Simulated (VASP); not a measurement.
**NbTe: single point with PBE**

NbTe:

```xyz
2
Lattice="3.7030 0.0000 0.0000 -1.8515 3.2069 0.0000 0.0000 0.0000 3.6942" Properties=species:S:1:pos:R:3 pbc="T T T"
Te    1.8515    1.0690    0.0000
Nb    0.0000    0.0000    1.8471
```

```json
{
  "Program": "VASP 6.6.1",
  "Task": "single point",
  "Functional": "PBE",
  "Potentials or basis": "VASP PAW PBE potentials, release 64 (Te, Nb_sv)",
  "Cutoff": "520 eV",
  "k mesh": "7 × 7 × 6",
  "Occupations": "gaussian, width 0.05 eV",
  "Spin": "no spin polarisation"
}
```

```yaml
Pressure: -0.8 GPa
Band_gap_on_the_k_mesh: zero (an odd number of electrons rules out a gap without spin polarisation)
```

Stress tensor (GPa, compression positive):
```
-1.03  0.00  0.00
 0.00 -1.03  0.00
 0.00  0.00 -0.46
```

Levels at points of the mesh, in eV from the Fermi level:
```csv
k point,band 7,band 8,band 9,band 10,band 11,band 12,band 13,band 14
"(0.00, 0.00, 0.00)",-3.09,-2.93,-2.28,0.19,0.19,2.50,2.50,2.92
"(0.00, 0.00, 0.50)",-2.55,-2.55,-0.91,-0.91,0.73,1.71,1.71,5.34
```

Wall time 20 s on 1 thread of Intel(R) Xeon(R) Platinum 8259CL CPU @ 2.50GHz (Skylake/Cascade Lake) (shared host), peak memory 0.17 GiB.

Caveat: spin-orbit coupling is left out, which moves the levels of the heavy elements; an odd number of electrons without spin polarisation forces a metal; a magnetic or distorted state may lie lower.
